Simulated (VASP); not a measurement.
Wanted: the native input for a VASP 6.6.1 run.

```yaml
Task: single point
Functional: LDA
Potentials_or_basis: VASP PAW LDA potentials, release 64 (Rb_sv, Br)
Cutoff: 500 eV
k_mesh: 7 × 7 × 7
Occupations: fermi-dirac, width 0.05 eV
Spin: no spin polarisation
Dipole_correction: no
Further_INCAR_settings: ALGO = Normal; EDIFF = 1e-06; NBANDS = 15
```

The structure of RbBr lies in POSCAR:

```
RbBr
1.0
    0.0000000000      3.4496960257      3.4496960257
    3.4496960257      0.0000000000      3.4496960257
    3.4496960257      3.4496960257      0.0000000000
Rb Br
1 1
Direct
    0.0000000000      0.0000000000      0.0000000000
    0.5000000000      0.5000000000      0.5000000000
```

One way to write it, as run:

INCAR

```
ALGO = Normal
EDIFF = 1E-6
ENCUT = 500
GGA_COMPAT = F
ISIF = 2
ISMEAR = -1
LASPH = T
LCHARG = F
LREAL = F
LWAVE = F
NBANDS = 15
NELM = 120
PREC = Accurate
SIGMA = 0.05
```

KPOINTS

```
k-points
0
Gamma
  7 7 7
```

Potentials or basis: VASP PAW LDA potentials, release 64 (Rb_sv, Br).

Command:

```bash
$ cat potpaw_LDA.64/Rb_sv/POTCAR potpaw_LDA.64/Br/POTCAR > POTCAR
$ mpirun -np 1 vasp_std > vasp.out
```

Results of the run:

The pressure is -1.4 GPa and the band gap on the k mesh is 3.91 eV.

Caveat: an odd mesh through Γ misses points on the zone boundary, where band edges can lie.

Run time: 36 s on 1 thread of Intel(R) Xeon(R) Platinum 8375C CPU @ 2.90GHz (Ice Lake), on a shared host, peak memory 0.17 GiB.
